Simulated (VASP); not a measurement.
# In2Se3 (P-1) in VASP: single point with r2SCAN

Aim: the single point of In2Se3 with r2SCAN.

Program: VASP 6.6.1. These are calculated values, not measurements. Logs are shortened: lines on timing, memory, paths and dates and some standing lists are left out, and cuts for length are marked.

## 1. The cell of the first run

The typed cell holds 5 atoms: a = 3.975 Å, b = 3.976 Å, c = 9.864 Å, α = 89.81°, β = 89.90°, γ = 60.03°.

## 2. Single point, r2SCAN

POSCAR reads:

```
In2Se3
1.0
    3.9754087609      0.0000000000      0.0000000000
    1.9860987340      3.4440312671      0.0000000000
    0.0164400351      0.0283337680      9.8640783640
In Se
2 3
Direct
    0.3331519400      0.3341687700      0.8103707000
    0.6668480600      0.6658312300      0.1896293000
    0.0000000000      0.0000000000      0.0000000000
    0.3334388000      0.3311843100      0.3236547200
    0.6665612000      0.6688156900      0.6763452800
```

INCAR.step1 reads:

```
PREC     = Accurate       # precision mode
ENCUT    = 550            # plane-wave cutoff, eV
ISMEAR   = 0              # smearing method
SIGMA    = 0.1            # smearing width, eV
LREAL    = F              # projectors in reciprocal space
LASPH    = T              # aspherical terms in the spheres
NELM     = 120            # most SCF steps
NBANDS   = 30             # bands
GGA      = PE             # functional
ALGO     = Normal         # electronic algorithm
EDIFF    = 1E-5           # SCF threshold, eV
LWAVE    = T              # write WAVECAR
LCHARG   = F              # write CHGCAR
GGA_COMPAT= F
```

INCAR.step2 reads:

```
PREC     = Accurate       # precision mode
ENCUT    = 550            # plane-wave cutoff, eV
EDIFF    = 1E-6           # SCF threshold, eV
ISMEAR   = 0              # smearing method
SIGMA    = 0.1            # smearing width, eV
LREAL    = F              # projectors in reciprocal space
LASPH    = T              # aspherical terms in the spheres
NELM     = 120            # most SCF steps
ALGO     = Normal         # electronic algorithm
ISIF     = 2              # what is computed and relaxed
LWAVE    = F              # write WAVECAR
LCHARG   = F              # write CHGCAR
METAGGA  = R2SCAN         # meta-GGA
LMIXTAU  = T            
NBANDS   = 30             # bands
ISTART   = 1            
GGA_COMPAT= F
```

KPOINTS reads:

```
regular mesh
0
Gamma
  6 6 2
```

Potentials or basis: VASP PAW PBE potentials, release 64 (In_d, Se).

Command:

```bash
$ cat potpaw_PBE.64/In_d/POTCAR potpaw_PBE.64/Se/POTCAR > POTCAR
$ cp INCAR.step1 INCAR
$ mpirun -np 1 vasp_std > vasp.out
$ cp INCAR.step2 INCAR
$ mpirun -np 1 vasp_std > vasp.out
```

OUTCAR:

```text
PREC = Accurate
   ENCUT = 550
   EDIFF = 1E-6
   ISMEAR = 0
   LREAL = F
   LASPH = T
   NELM = 120
   ISIF = 2
   METAGGA = R2SCAN
   ISTART = 1

 ion  position               nearest neighbor table
   1  0.333  0.334  0.810-   5 2.65   5 2.65   5 2.65   3 2.96   3 2.96   3 2.96
   2  0.667  0.666  0.190-   4 2.65   4 2.65   4 2.65   3 2.96   3 2.96   3 2.96
   3  0.000  0.000  0.000-   1 2.96   2 2.96   2 2.96   1 2.96   1 2.96   2 2.96
   4  0.333  0.331  0.324-   2 2.65   2 2.65   2 2.65
   5  0.667  0.669  0.676-   1 2.65   1 2.65   1 2.65

  LATTYP: Found a triclinic cell.
 ALAT       =     6.8848328215
 B/A-ratio  =     0.5774154382
 C/A-ratio  =     1.7498277716
 COS(alpha) =     0.0010980696
 COS(beta)  =     0.2881378572
 COS(gamma) =     0.8658899423

  Lattice vectors:

 A1 = (  -5.9615074949,  -3.4440312671,   0.0000000000)
 A2 = (  -3.9754087609,   0.0000000000,   0.0000000000)
 A3 = (  -0.0132287422,  -6.9163963022,  -9.8640783640)

Analysis of symmetry for initial positions (statically):
=====================================================================
 Subroutine PRICEL returns:
 Original cell was already a primitive cell.

 Routine SETGRP: Setting up the symmetry group for a
 triclinic supercell.

 Subroutine GETGRP returns: Found  2 space group operations
 (whereof  2 operations were pure point group operations)
 out of a pool of  2 trial point group operations.

The static configuration has the point symmetry S_2 .

Analysis of symmetry for dynamics (positions and initial velocities):
=====================================================================
 Subroutine PRICEL returns:
 Original cell was already a primitive cell.

 Routine SETGRP: Setting up the symmetry group for a
 triclinic supercell.

 Subroutine GETGRP returns: Found  2 space group operations
 (whereof  2 operations were pure point group operations)
 out of a pool of  2 trial point group operations.

The dynamic configuration has the point symmetry S_2 .

 Subroutine INISYM returns: Found  2 space group operations
 (whereof  2 operations are pure point group operations),
 and found     1 'primitive' translations

----------------------------------------------------------------------------------------

                                     Primitive cell

  volume of cell :     135.0534

  direct lattice vectors                    reciprocal lattice vectors
     3.975408761  0.000000000  0.000000000     0.251546460 -0.145061431 -0.000002564
     1.986098734  3.444031267  0.000000000     0.000000000  0.290357410 -0.000834028
     0.016440035  0.028333768  9.864078364     0.000000000  0.000000000  0.101377946

  length of vectors
     3.975408761  3.975668441  9.864132757     0.290376377  0.290358608  0.101377946

  position of ions in fractional coordinates (direct lattice)
     0.333151940  0.334168770  0.810370700
     0.666848060  0.665831230  0.189629300
     0.000000000  0.000000000  0.000000000
     0.333438800  0.331184310  0.323654720
     0.666561200  0.668815690  0.676345280

  ion indices of the primitive-cell ions
   primitive index   ion index
                 1           1
                 2           2
                 3           3
                 4           4
                 5           5

----------------------------------------------------------------------------------------

 KPOINTS: regular mesh

Automatic generation of k-mesh.
 Grid dimensions read from file:
 generate k-points for:    6    6    2

 Generating k-lattice:

  Cartesian coordinates                     Fractional coordinates (reciprocal lattice)
     0.041924410 -0.024176905 -0.000000427     0.166666667 -0.000000000 -0.000000000
     0.000000000  0.048392902 -0.000139005     0.000000000  0.166666667 -0.000000000
     0.000000000  0.000000000  0.050688973     0.000000000  0.000000000  0.500000000

  Length of vectors
     0.048396063  0.048393101  0.050688973

  Shift w.r.t. Gamma in fractional coordinates (k-lattice)
     0.000000000  0.000000000  0.000000000

 Subroutine IBZKPT returns following result:
 ===========================================

 Found     40 irreducible k-points:

 Following reciprocal coordinates:
            Coordinates               Weight
  0.000000  0.000000  0.000000      1.000000
  0.166667  0.000000  0.000000      2.000000
  0.333333  0.000000 -0.000000      2.000000
  0.500000 -0.000000 -0.000000      1.000000
  0.000000  0.166667  0.000000      2.000000
  0.166667  0.166667  0.000000      2.000000
[... 16 lines left out ...]
  0.333333  0.000000  0.500000      2.000000
  0.500000 -0.000000  0.500000      1.000000
 [... further k-points ...]
   k-points           NKPTS =     40   k-points in BZ     NKDIM =     40   number of bands    NBANDS=     30
   number of dos      NEDOS =    301   number of ions     NIONS =      5
   total plane-waves  NPLWV =  72000
   dimension x,y,z NGX =    30 NGY =   30 NGZ =   80
   dimension x,y,z NGXF=    60 NGYF=   60 NGZF=  160
   ions per type =               2   3
   NGX,Y,Z   is equivalent  to a cutoff of  12.55, 12.54, 13.48 a.u.
   NGXF,Y,Z  is equivalent  to a cutoff of  25.09, 25.09, 26.97 a.u.
 SYSTEM =  unknown system
   PREC   = accura    normal or accurate (medium, high low for compatibility)
   ISTART =      1    job   : 0-new  1-cont  2-samecut
   ICHARG =      0    charge: 1-file 2-atom 10-const
   ISPIN  =      1    spin polarized calculation?
   LNONCOLLINEAR =      F non collinear calculations
   LSORBIT =      F    spin-orbit coupling
   LASPH  =      T    aspherical Exc in radial PAW
   ENCUT  =  550.0 eV  40.42 Ry    6.36 a.u.   7.60  7.60 18.86*2*pi/ulx,y,z
   NELM   =    120;   NELMIN=  2; NELMDL=  0     # of ELM steps
   EDIFF  = 0.1E-05   stopping-criterion for ELM
   LREAL  =      F    real-space projection
   EDIFFG = 0.1E-04   stopping-criterion for IOM
   NSW    =      0    number of steps for IOM
   IBRION =     -1    ionic relax: 0-MD 1-quasi-New 2-CG
   NFREE  =      0    steps in history (QN), initial steepest desc. (CG)
   ISIF   =      2    stress and relaxation
   ISYM   =      2    0-nonsym 1-usesym 2-fastsym
   POTIM  = 0.5000    time-step for ionic-motion
   TEBEG  =    0.0;   TEEND  =   0.0 temperature during run
   PSTRESS=    0.0 pullay stress
   NELECT =      44.0000    total number of electrons
   NUPDOWN=      -1.0000    fix difference up-down
   EMIN   =  10.00;   EMAX   =-10.00  energy-range for DOS
   EFERMI =   0.00;   METHOD = LEGACY
   ISMEAR =     0;   SIGMA  =   0.10  broadening in eV -4-tet -1-fermi 0-gaus
   EFERMI_NEDOS =   21; number of points for ismear=-14 and -15
   IALGO  =     38    algorithm
   IMIX   =      4    mixing-type and parameters
     AMIX     =   0.40;   BMIX     =  1.00
     AMIX_MAG =   1.60;   BMIX_MAG =  1.00
  volume/ion in A,a.u.               =      27.01       182.28
  Fermi-wavevector in a.u.,A,eV,Ry     =   1.126481  2.128741 17.265246  1.268960
  Thomas-Fermi vector in A             =   2.263163
   LORBIT       =      0    0 simple, 1 ext, 2 COOP (PROOUT), +10 PAW based schemes
   METAGGA = R2SCAN    functional components
   LHFCALC =     F    Hartree Fock is set to
   AEXX    =    0.0000 exact exchange contribution
   IVDW    =     0    specifies the selected vdW correction
   LEPSILON=     F    determine dielectric tensor
   LRPA    =     F    only Hartree local field effects (RPA)
 non-spin polarized calculation
 Gauss-broadening in eV      SIGMA  =   0.10
  energy-cutoff  :      550.00
  volume of cell :      135.05
 maximum number of plane-waves:      3993
   NGX = 15   NGY = 15   NGZ = 37

 number of electron      43.9999992 magnetization

 Free energy of the ion-electron system (eV)
  ---------------------------------------------------
  ext. energy  EPLUGINS =         0.00000000
  ---------------------------------------------------
  free energy    TOTEN  =       -91.31736922 eV

  energy without entropy =      -91.31735502  energy(sigma->0) =      -91.31736212

 E-fermi :   3.4603     XC(G=0):  -9.6935

 val. band max:        3.2088982839   @ k =   0.3333   0.1667  -0.0000
 cond. band min:       3.7011615497   @ k =   0.5000   0.5000   0.0000
 fundamental gap:      0.4922632658
 Fermi energy:         3.4602757428

 k-point     1 :       0.0000    0.0000    0.0000
  band No.  band energies     occupation
      1     -11.2748      2.00000
      2     -11.2747      2.00000
      3     -11.2625      2.00000
      4     -11.2622      2.00000
      5     -11.2442      2.00000
      6     -11.2440      2.00000
[... 22 lines left out ...]
     29      10.0048      0.00000
     30      10.0124      0.00000

 k-point     2 :       0.1667    0.0000    0.0000
  band No.  band energies     occupation
      1     -11.4091      2.00000
      2     -11.3728      2.00000
      3     -11.2648      2.00000
      4     -11.2527      2.00000
      5     -11.2054      2.00000
      6     -11.2044      2.00000
[... 22 lines left out ...]
     29      10.5335      0.00000
     30      10.6805      0.00000

 k-point     3 :       0.3333    0.0000   -0.0000
  band No.  band energies     occupation
      1     -11.5988      2.00000
      2     -11.5160      2.00000
      3     -11.2571      2.00000
      4     -11.2396      2.00000
      5     -11.2009      2.00000
      6     -11.1808      2.00000
[... 22 lines left out ...]
     29       9.9400      0.00000
     30      11.2912      0.00000

 k-point     4 :       0.5000   -0.0000   -0.0000
  band No.  band energies     occupation
      1     -11.6781      2.00000
      2     -11.5756      2.00000
      3     -11.2576      2.00000
      4     -11.2360      2.00000
      5     -11.2070      2.00000
      6     -11.1840      2.00000
[... 22 lines left out ...]
     29       9.7321      0.00000
     30      11.4481      0.00000

 k-point     5 :       0.0000    0.1667    0.0000
  band No.  band energies     occupation
      1     -11.4092      2.00000
      2     -11.3729      2.00000
      3     -11.2647      2.00000
      4     -11.2527      2.00000
      5     -11.2054      2.00000
      6     -11.2044      2.00000
[... 22 lines left out ...]
     29      10.5371      0.00000
     30      10.6773      0.00000
[... 526 lines left out ...]
     29      10.1258      0.00000
     30      10.1362      0.00000

 k-point    22 :       0.1667    0.0000    0.5000
  band No.  band energies     occupation
      1     -11.4080      2.00000
      2     -11.3747      2.00000
      3     -11.2648      2.00000
      4     -11.2527      2.00000
      5     -11.2054      2.00000
      6     -11.2044      2.00000
[... 22 lines left out ...]
     29      10.2441      0.00000
     30      10.5148      0.00000

 k-point    23 :       0.3333    0.0000    0.5000
  band No.  band energies     occupation
      1     -11.5994      2.00000
      2     -11.5156      2.00000
      3     -11.2570      2.00000
      4     -11.2397      2.00000
      5     -11.2009      2.00000
      6     -11.1806      2.00000
[... 22 lines left out ...]
     29      10.1043      0.00000
     30      11.5076      0.00000

 k-point    24 :       0.5000   -0.0000    0.5000
  band No.  band energies     occupation
      1     -11.6799      2.00000
      2     -11.5736      2.00000
      3     -11.2575      2.00000
      4     -11.2362      2.00000
      5     -11.2070      2.00000
      6     -11.1839      2.00000
[... 22 lines left out ...]
     29       9.8494      0.00000
     30      11.6923      0.00000

 [... further k-points ...]

------------------------ aborting loop because EDIFF is reached ----------------------------------------

  FORCE on cell =-STRESS in cart. coord.  units (eV):
  Direction    XX          YY          ZZ          XY          YZ          ZX
  --------------------------------------------------------------------------------------
  -------------------------------------------------------------------------------------
  Total        0.0571542      0.0603311      0.0055951      0.0044747     -0.0068783     -0.0038166
  in kB        0.6780375      0.7157258      0.0663758      0.0530842     -0.0815989     -0.0452778
  external PRESSURE =       0.4867130 kB  Pullay stress =       0.0000000 kB

 VOLUME and BASIS-vectors are now :
 -----------------------------------------------------------------------------
  energy-cutoff  :      550.00
  volume of cell :      135.05
      direct lattice vectors                 reciprocal lattice vectors
     3.975408761  0.000000000  0.000000000     0.251546460 -0.145061431 -0.000002564
     1.986098734  3.444031267  0.000000000     0.000000000  0.290357410 -0.000834028
     0.016440035  0.028333768  9.864078364     0.000000000  0.000000000  0.101377946

 POSITION                                       TOTAL-FORCE (eV/Angst)
 -----------------------------------------------------------------------------------
      2.00143      1.17385      7.99356         0.002722      0.003516      0.014211
      3.97652      2.29852      1.87052        -0.002722     -0.003516     -0.014211
      0.00000      0.00000      0.00000        -0.000000      0.000000      0.000000
      1.98864      1.14978      3.19256         0.001686      0.002439      0.007124
      3.98931      2.32259      6.67152        -0.001686     -0.002439     -0.007124
 -----------------------------------------------------------------------------------
    total drift:                                0.000000      0.000000     -0.000000

  FREE ENERGIE OF THE ION-ELECTRON SYSTEM (eV)
  ---------------------------------------------------
  free  energy   TOTEN  =       -91.3173692236 eV

  energy  without entropy=      -91.3173550225  energy(sigma->0) =      -91.31736212
```

It took 19 min on 1 thread of AMD EPYC 9755, shared host; peak memory 0.34 GiB.

Results:

```yaml
Free_energy: -91.3174 eV
Pressure: 0.0 GPa
Largest_force: 0.015 eV/Å
Band_gap_on_the_k_mesh: 0.49 eV (least direct gap 0.88 eV)
```

Forces in eV/Å, atoms in the order of the input:
```
In   0.003  0.004  0.014
In  -0.003 -0.004 -0.014
Se   0.000  0.000  0.000
Se   0.002  0.002  0.007
Se  -0.002 -0.002 -0.007
```

Levels at points of the mesh, in eV from the valence-band top:
| k point | band 19 | band 20 | band 21 | band 22 | band 23 | band 24 | band 25 | band 26 |
| --- | --- | --- | --- | --- | --- | --- | --- | --- |
| (0.00, 0.00, 0.00) | -0.33 | -0.16 | -0.16 | -0.15 | 1.47 | 3.44 | 3.79 | 5.57 |
| (0.50, 0.00, 0.00) | -1.64 | -1.29 | -0.63 | -0.39 | 0.49 | 3.32 | 4.56 | 5.79 |
| (0.00, 0.50, 0.00) | -1.64 | -1.29 | -0.62 | -0.39 | 0.49 | 3.32 | 4.55 | 5.80 |
| (0.50, 0.50, 0.00) | -1.63 | -1.29 | -0.63 | -0.39 | 0.49 | 3.32 | 4.55 | 5.79 |
| (0.00, 0.00, 0.50) | -0.25 | -0.25 | -0.23 | -0.22 | 2.43 | 3.08 | 3.72 | 5.52 |
| (0.50, 0.00, 0.50) | -2.07 | -1.42 | -0.28 | -0.16 | 0.87 | 2.91 | 4.18 | 6.13 |
| (0.00, 0.50, 0.50) | -2.07 | -1.42 | -0.28 | -0.17 | 0.88 | 2.91 | 4.19 | 6.14 |
| (0.50, 0.50, 0.50) | -2.08 | -1.42 | -0.28 | -0.15 | 0.87 | 2.90 | 4.18 | 6.13 |

Caveat: semilocal functionals underestimate gaps, and a narrow one can read as zero; the PAW data sets were made with another functional, which shifts forces and pressure a little; spin-orbit coupling is left out, which moves the levels of the heavy elements.
